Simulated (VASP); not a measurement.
Ga3Se, 4 atoms in the cell. The structure is cubic, space group Pm-3m (No. 221). Conventional cell: a = 4.432 Å, b = 4.432 Å, c = 4.432 Å, α = 90.00°, β = 90.00°, γ = 90.00°. Se (site symmetry m-3m) has 12 Ga at 3.13 Å within 4.1 Å. Within 4.1 Å of Ga (site symmetry 4/mmm) lie 4 Se at 3.13 Å and 8 Ga at 3.13 Å. 

| Quantity | Value |
| --- | --- |
| Program | VASP 6.6.1 |
| Task | single point |
| Functional | PBE-based screened hybrid with 35 % exact exchange |
| Potentials or basis | VASP PAW PBE potentials, release 64 (Se, Ga_d) |
| Cutoff | 520 eV |
| k mesh | 4 × 4 × 4 |
| Occupations | fermi-dirac, width 0.05 eV |
| Spin | no spin polarisation |
| Dipole correction | no |
| Grid for exact exchange (PRECFOCK) | Normal |
| Share of exact exchange | 0.35 |
| Further INCAR settings | ALGO = Normal; EDIFF = 1e-07; NBANDS = 30 |
| Screening parameter | 0.20787 1/Å |

Potentials or basis: VASP PAW PBE potentials, release 64 (Se, Ga_d).

Run with:

```sh
$ cat potpaw_PBE.64/Se/POTCAR potpaw_PBE.64/Ga_d/POTCAR > POTCAR
$ cp INCAR.step1 INCAR
$ mpirun -np 4 vasp_std > vasp.out
$ cp INCAR.step2 INCAR
$ mpirun -np 4 vasp_std > vasp.out
```

Hardware: 4 MPI ranks on Oxide Virtual Turin-like Processor, on a shared host.

Problem. Estimate the wall time of this run.

Solution. Wall time 48 min on 4 MPI ranks on Oxide Virtual Turin-like Processor (shared host), peak memory 0.32 GiB a rank. Counts: k points 10.
